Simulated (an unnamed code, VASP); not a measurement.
BaTe in VASP and in the unnamed code

Contents of INCAR:

```
  ALGO = Normal
  EDIFF = 1E-7
  EDIFFG = -0.005
  ENCUT = 600
  GGA = PE
  IBRION = 2
  ISIF = 3
  ISMEAR = -1
  LASPH = True
  LCHARG = False
  LREAL = False
  LWAVE = False
  NELM = 60
  NSW = 100
  PREC = Accurate
  SIGMA = 0.05
```

File KPOINTS:

```
k-points
0
Gamma
  9 9 9
```

Contents of POSCAR:

```
BaTe
1.0
    3.9292820214      0.0000000000      0.0000000000
    0.0000000000      3.9292820214      0.0000000000
    0.0000000000      0.0000000000      3.9292820214
Ba Te
1 1
Direct
    0.0000000000      0.0000000000      0.0000000000
    0.5000000000      0.5000000000      0.5000000000
```

Input for the unnamed code:

```yaml
crystal:
  lattice:
    - [3.9292820214, 0.0, 0.0]
    - [0.0, 3.9292820214, 0.0]
    - [0.0, 0.0, 3.9292820214]
  atoms:
    - { symbol: Ba, position: [0.0, 0.0, 0.0] }
    - { symbol: Te, position: [0.5, 0.5, 0.5] }
kpoints:
  mp_grid: { grid: [9, 9, 9] }
scf:
  occupations: { method: fermi_dirac, width: 0.05 }
hamiltonian:
  xc: pbe
  pseudopotentials: { kind: paw }
output:
  forces: true
  stress: true
relax:
  f_tol: 0.005
  max_steps: 80
  cell: {}
```

Alike in both runs: task relaxation of cell and atoms; functional PBE; k mesh 9 × 9 × 9; occupations fermi-dirac, width 0.05 eV; no spin polarisation.

|  | VASP | unnamed code |
| --- | --- | --- |
| version | VASP 6.6.1 | unnamed code |
| potentials or method | VASP PAW PBE potentials, release 64 (Ba_sv, Te) | PAW with the unnamed code's default frozen-core files, scalar-relativistic |
| plane-wave cutoff (eV) | 600 | 420 |
| valence electrons in the cell | 16 | 26 |

The unnamed code gave:

```
relaxed volume (Å³/atom)                                     : 38.18
relaxed cell length with the largest relative difference (Å) : 4.242
```

What did VASP give for the same quantities?

Relaxed volume (Å³/atom): 38.76; relaxed cell length with the largest relative difference (Å): 4.264.

VASP's potentials hold 16 valence electrons a cell and the unnamed code's 26, so a difference there can come from the potentials and not from the codes.

Neither program's run includes spin-orbit coupling. Noted on VASP's run: the volume moved by over 15 %.

Time and hardware:

|  | VASP | unnamed code |
| --- | --- | --- |
| wall time | not given | 14 s |
| run on | 1 core | 1 thread |
| processor | Intel Xeon Platinum 8259CL (Skylake/Cascade Lake) | Arm Neoverse V1 |
| launch command | `mpirun -np 1 vasp_std > vasp.out` | `dft run input.yaml --threads 1 --pin off --max-ram 2048MiB --backend cpu --events-out ev --progress --plain --runs-dir out` |

Each run was timed once on a host shared with other jobs, which can slow it. The unnamed code's time covers its whole relaxation, of 6 steps. The unnamed code was a development build. These times show the scale of the cost.
